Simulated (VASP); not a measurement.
# LaB6 (Pm-3m) in VASP: notebook, part 2 of 2

VASP 6.6.1. The steps go on from the part before.

### 4 Single point, PBE

This run uses another cell than the first one, of 10.47 Å³/atom.

INCAR

```
SYSTEM = LaB6
PREC = Accurate
ENCUT = 500
EDIFF = 1E-6
ISMEAR = 0
SIGMA = 0.1
LREAL = .FALSE.
LASPH = .TRUE.
NELM = 200
ALGO = Normal
ISIF = 2
LWAVE = .FALSE.
LCHARG = .FALSE.
GGA = PE
NBANDS = 24
GGA_COMPAT = .FALSE.
LMAXMIX = 6
```

KPOINTS

```
regular mesh
0
G
  7 7 7
  0 0 0
```

POSCAR

```
LaB6
1.0
    4.1845306036      0.0000000000      0.0000000000
    0.0000000000      4.1845306036      0.0000000000
    0.0000000000      0.0000000000      4.1845306036
La B
1 6
Direct
    0.0000000000      0.0000000000      0.0000000000
    0.1975000000      0.5000000000      0.5000000000
    0.5000000000      0.1975000000      0.5000000000
    0.8025000000      0.5000000000      0.5000000000
    0.5000000000      0.8025000000      0.5000000000
    0.5000000000      0.5000000000      0.1975000000
    0.5000000000      0.5000000000      0.8025000000
```

Potentials or basis: VASP PAW PBE potentials, release 64 (La, B).

On the command line:

```console
cat potpaw_PBE.64/La/POTCAR potpaw_PBE.64/B/POTCAR > POTCAR
mpirun -np 1 vasp_std > vasp.out
```

OUTCAR:

```text
SYSTEM = LaB6
   PREC = Accurate
   ENCUT = 500
   EDIFF = 1E-6
   ISMEAR = 0
   LREAL = .FALSE.
   LASPH = .TRUE.
   NELM = 200
   ISIF = 2
   GGA = PE

 ion  position               nearest neighbor table
   1  0.000  0.000  0.000-
   2  0.197  0.500  0.500-   4 1.65   3 1.79   5 1.79   6 1.79   7 1.79
   3  0.500  0.197  0.500-   5 1.65   4 1.79   2 1.79   6 1.79   7 1.79
   4  0.803  0.500  0.500-   2 1.65   3 1.79   5 1.79   6 1.79   7 1.79
   5  0.500  0.803  0.500-   3 1.65   2 1.79   4 1.79   6 1.79   7 1.79
   6  0.500  0.500  0.197-   7 1.65   3 1.79   4 1.79   5 1.79   2 1.79
   7  0.500  0.500  0.803-   6 1.65   3 1.79   4 1.79   5 1.79   2 1.79

  LATTYP: Found a simple cubic cell.
 ALAT       =     4.1845306036

  Lattice vectors:

 A1 = (   4.1845306036,   0.0000000000,   0.0000000000)
 A2 = (   0.0000000000,   4.1845306036,   0.0000000000)
 A3 = (   0.0000000000,   0.0000000000,   4.1845306036)

Analysis of symmetry for initial positions (statically):
=====================================================================
 Subroutine PRICEL returns:
 Original cell was already a primitive cell.

 Routine SETGRP: Setting up the symmetry group for a
 simple cubic supercell.

 Subroutine GETGRP returns: Found 48 space group operations
 (whereof 48 operations were pure point group operations)
 out of a pool of 48 trial point group operations.

The static configuration has the point symmetry O_h .

Analysis of symmetry for dynamics (positions and initial velocities):
=====================================================================
 Subroutine PRICEL returns:
 Original cell was already a primitive cell.

 Routine SETGRP: Setting up the symmetry group for a
 simple cubic supercell.

 Subroutine GETGRP returns: Found 48 space group operations
 (whereof 48 operations were pure point group operations)
 out of a pool of 48 trial point group operations.

The dynamic configuration has the point symmetry O_h .

 Subroutine INISYM returns: Found 48 space group operations
 (whereof 48 operations are pure point group operations),
 and found     1 'primitive' translations

----------------------------------------------------------------------------------------

                                     Primitive cell

  volume of cell :      73.2724

  direct lattice vectors                    reciprocal lattice vectors
     4.184530604  0.000000000  0.000000000     0.238975430  0.000000000  0.000000000
     0.000000000  4.184530604  0.000000000     0.000000000  0.238975430  0.000000000
     0.000000000  0.000000000  4.184530604     0.000000000  0.000000000  0.238975430

  length of vectors
     4.184530604  4.184530604  4.184530604     0.238975430  0.238975430  0.238975430

  position of ions in fractional coordinates (direct lattice)
     0.000000000  0.000000000  0.000000000
     0.197500000  0.500000000  0.500000000
     0.500000000  0.197500000  0.500000000
     0.802500000  0.500000000  0.500000000
     0.500000000  0.802500000  0.500000000
     0.500000000  0.500000000  0.197500000
     0.500000000  0.500000000  0.802500000

[... 34 lines left out ...]
 Found     20 irreducible k-points:

 Following reciprocal coordinates:
            Coordinates               Weight
  0.000000  0.000000  0.000000      1.000000
  0.142857  0.000000  0.000000      6.000000
  0.285714  0.000000  0.000000      6.000000
  0.428571  0.000000  0.000000      6.000000
  0.142857  0.142857  0.000000     12.000000
  0.285714  0.142857  0.000000     24.000000
[... 12 lines left out ...]
  0.428571  0.428571  0.285714     24.000000
  0.428571  0.428571  0.428571      8.000000
   k-points           NKPTS =     20   k-points in BZ     NKDIM =     20   number of bands    NBANDS=     24
   number of dos      NEDOS =    301   number of ions     NIONS =      7
   total plane-waves  NPLWV =  32768
   dimension x,y,z NGX =    32 NGY =   32 NGZ =   32
   dimension x,y,z NGXF=    64 NGYF=   64 NGZF=   64
   ions per type =               1   6
   NGX,Y,Z   is equivalent  to a cutoff of  12.71, 12.71, 12.71 a.u.
   NGXF,Y,Z  is equivalent  to a cutoff of  25.43, 25.43, 25.43 a.u.
 SYSTEM =  LaB6
   PREC   = accura    normal or accurate (medium, high low for compatibility)
   ISTART =      0    job   : 0-new  1-cont  2-samecut
   ICHARG =      2    charge: 1-file 2-atom 10-const
   ISPIN  =      1    spin polarized calculation?
   LNONCOLLINEAR =      F non collinear calculations
   LSORBIT =      F    spin-orbit coupling
   LASPH  =      T    aspherical Exc in radial PAW
   ENCUT  =  500.0 eV  36.75 Ry    6.06 a.u.   7.63  7.63  7.63*2*pi/ulx,y,z
   NELM   =    200;   NELMIN=  2; NELMDL= -5     # of ELM steps
   EDIFF  = 0.1E-05   stopping-criterion for ELM
   LREAL  =      F    real-space projection
   EDIFFG = 0.1E-04   stopping-criterion for IOM
   NSW    =      0    number of steps for IOM
   IBRION =     -1    ionic relax: 0-MD 1-quasi-New 2-CG
   NFREE  =      0    steps in history (QN), initial steepest desc. (CG)
   ISIF   =      2    stress and relaxation
   ISYM   =      2    0-nonsym 1-usesym 2-fastsym
   POTIM  = 0.5000    time-step for ionic-motion
   TEBEG  =    0.0;   TEEND  =   0.0 temperature during run
   PSTRESS=    0.0 pullay stress
   NELECT =      29.0000    total number of electrons
   NUPDOWN=      -1.0000    fix difference up-down
   EMIN   =  10.00;   EMAX   =-10.00  energy-range for DOS
   EFERMI =   0.00;   METHOD = LEGACY
   ISMEAR =     0;   SIGMA  =   0.10  broadening in eV -4-tet -1-fermi 0-gaus
   EFERMI_NEDOS =   21; number of points for ismear=-14 and -15
   IALGO  =     38    algorithm
   IMIX   =      4    mixing-type and parameters
     AMIX     =   0.40;   BMIX     =  1.00
     AMIX_MAG =   1.60;   BMIX_MAG =  1.00
  volume/ion in A,a.u.               =      10.47        70.64
  Fermi-wavevector in a.u.,A,eV,Ry     =   1.201971  2.271396 19.656812  1.444735
  Thomas-Fermi vector in A             =   2.337765
   LORBIT       =      0    0 simple, 1 ext, 2 COOP (PROOUT), +10 PAW based schemes
   GGA     = PE    functional components
   LHFCALC =     F    Hartree Fock is set to
   AEXX    =    0.0000 exact exchange contribution
   IVDW    =     0    specifies the selected vdW correction
   LEPSILON=     F    determine dielectric tensor
   LRPA    =     F    only Hartree local field effects (RPA)
 non-spin polarized calculation
 Gauss-broadening in eV      SIGMA  =   0.10
  energy-cutoff  :      500.00
  volume of cell :       73.27
 maximum number of plane-waves:      1875
 NGX is ok and might be reduce to    32

 number of electron      29.0000002 magnetization

 Free energy of the ion-electron system (eV)
  ---------------------------------------------------
  ext. energy  EPLUGINS =         0.00000000
  ---------------------------------------------------
  free energy    TOTEN  =       -48.99329859 eV

  energy without entropy =      -48.98235235  energy(sigma->0) =      -48.98782547

 E-fermi :   8.3866     XC(G=0): -11.1720

 val. band max:        8.3827710747   @ k =   0.2857   0.2857   0.0000
 cond. band min:       8.4255003382   @ k =   0.4286   0.2857   0.1429
 fundamental gap:      0.0427292635
 Fermi energy:         8.3865702472

 k-point     1 :       0.0000    0.0000    0.0000
  band No.  band energies     occupation
      1     -24.7408      2.00000
      2      -8.4596      2.00000
      3      -8.4596      2.00000
      4      -8.4596      2.00000
      5      -6.8825      2.00000
      6       0.6095      2.00000
[... 529 lines left out ...]
     23      12.3029      0.00000
     24      12.4668      0.00000

------------------------ aborting loop because EDIFF is reached ----------------------------------------

  FORCE on cell =-STRESS in cart. coord.  units (eV):
  Direction    XX          YY          ZZ          XY          YZ          ZX
  --------------------------------------------------------------------------------------
  -------------------------------------------------------------------------------------
  Total       -1.8217358     -1.8217358     -1.8217358      0.0000000      0.0000000     -0.0000000
  in kB      -39.8341665    -39.8341665    -39.8341665      0.0000000      0.0000000     -0.0000000
  external PRESSURE =     -39.8341665 kB  Pullay stress =       0.0000000 kB

 VOLUME and BASIS-vectors are now :
 -----------------------------------------------------------------------------
  energy-cutoff  :      500.00
  volume of cell :       73.27
      direct lattice vectors                 reciprocal lattice vectors
     4.184530604  0.000000000  0.000000000     0.238975430  0.000000000  0.000000000
     0.000000000  4.184530604  0.000000000     0.000000000  0.238975430  0.000000000
     0.000000000  0.000000000  4.184530604     0.000000000  0.000000000  0.238975430

 POSITION                                       TOTAL-FORCE (eV/Angst)
 -----------------------------------------------------------------------------------
      0.00000      0.00000      0.00000        -0.000000      0.000000      0.000000
      0.82644      2.09227      2.09227         0.618819      0.000000      0.000000
      2.09227      0.82644      2.09227        -0.000000      0.618819      0.000000
      3.35809      2.09227      2.09227        -0.618819      0.000000      0.000000
      2.09227      3.35809      2.09227         0.000000     -0.618819      0.000000
      2.09227      2.09227      0.82644        -0.000000      0.000000      0.618819
      2.09227      2.09227      3.35809         0.000000      0.000000     -0.618819
 -----------------------------------------------------------------------------------
    total drift:                               -0.000000     -0.000000      0.000000

  FREE ENERGIE OF THE ION-ELECTRON SYSTEM (eV)
  ---------------------------------------------------
  free  energy   TOTEN  =       -48.9932985909 eV

  energy  without entropy=      -48.9823523511  energy(sigma->0) =      -48.98782547
```

It took 33 s on 1 thread of Intel Xeon 8481C, shared host; peak memory 0.2 GiB.

What came out:

```
Free energy            : -48.9933 eV
Pressure               : -4.0 GPa
Largest force          : 0.619 eV/Å
Band gap on the k mesh : zero (an odd number of electrons rules out a gap without spin polarisation)
```

Forces on the atoms (eV/Å):
```
La   0.000  0.000  0.000
B    0.619  0.000  0.000
B    0.000  0.619  0.000
B   -0.619  0.000  0.000
B    0.000 -0.619  0.000
B    0.000  0.000  0.619
B    0.000  0.000 -0.619
```

Caveat: the cell stands under tension; spin-orbit coupling is left out, which moves the levels of the heavy elements; an odd number of electrons without spin polarisation forces a metal; a magnetic or distorted state may lie lower.

### 5 The runs side by side

```csv
cell,gap on the mesh (eV),pressure (GPa),largest force (eV/Å)
"a = 4.072 Å, 7 atoms",none,11.5,0.43
"a = 4.157 Å, 7 atoms",none,-0.6,0.58
"a = 4.185 Å, 7 atoms",none,-4.0,0.62
```

Alike in all rows: task single point; level PBE; potentials or basis VASP PAW PBE potentials, release 64 (La, B); no spin polarisation; k mesh 7 × 7 × 7; cutoff (eV) 500; smearing gaussian 0.1 eV.

Caveats: spin-orbit coupling is left out, which moves the levels of the heavy elements; an odd number of electrons without spin polarisation forces a metal; a magnetic or distorted state may lie lower; the cell stands under pressure (at least some runs); the cell stands under tension (at least some runs).

Absolute energies hang on the potentials; compare differences alone.

The gap in the log of VASP goes by the Fermi energy; the results here count the filled bands.